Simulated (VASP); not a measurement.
The system is BiW3.

```
CELL_PARAMETERS angstrom
4.16458 0.00000 0.00000
0.00000 4.16458 0.00000
0.00000 0.00000 4.16458
ATOMIC_POSITIONS crystal
Bi 0.00000 0.00000 0.00000
W 0.00000 0.50000 0.50000
W 0.50000 0.00000 0.50000
W 0.50000 0.50000 0.00000
```

- Program: VASP 6.6.1
- Task: relaxation of cell and atoms
- Functional: PBE
- Dispersion: D4
- Potentials or basis: VASP PAW PBE potentials, release 64 (Bi_d, W_sv)
- Cutoff: 600 eV
- k mesh: 12 × 12 × 12
- Occupations: gaussian, width 0.1 eV
- Spin: no spin polarisation

At the start: pressure -4.9 GPa; volume 18.06 Å³/atom.

Problem. Where does the relaxation end?

Solution. Over 4 steps the energy falls by 6.6 meV/atom and the volume is 17.64 Å³/atom (-2.3 %); space group Pm-3m (No. 221, to 0.1 Å) before and after.

Step by step:
```csv
step,energy change (eV),largest force (eV/Å),pressure (GPa),volume (Å³)
1,0.0000,0.0000,-4.95,72.23
2,0.1486,0.0000,14.82,66.56
3,-0.0265,0.0000,-0.10,70.59
4,-0.0265,0.0000,-0.02,70.56
```

Final structure:
```
CELL_PARAMETERS angstrom
4.13216 0.00000 0.00000
0.00000 4.13216 0.00000
0.00000 0.00000 4.13216
ATOMIC_POSITIONS crystal
Bi 0.00000 0.00000 0.00000
W 0.00000 0.50000 0.50000
W 0.50000 0.00000 0.50000
W 0.50000 0.50000 0.00000
```

Cost: the PBE+D4 cell relaxation behind this (4 atoms in its input) took 18 min on one MPI rank of Intel Xeon 6975P-C (Granite Rapids). Command: `mpirun -np 1 vasp_std > vasp.out`. The host was shared with other jobs.
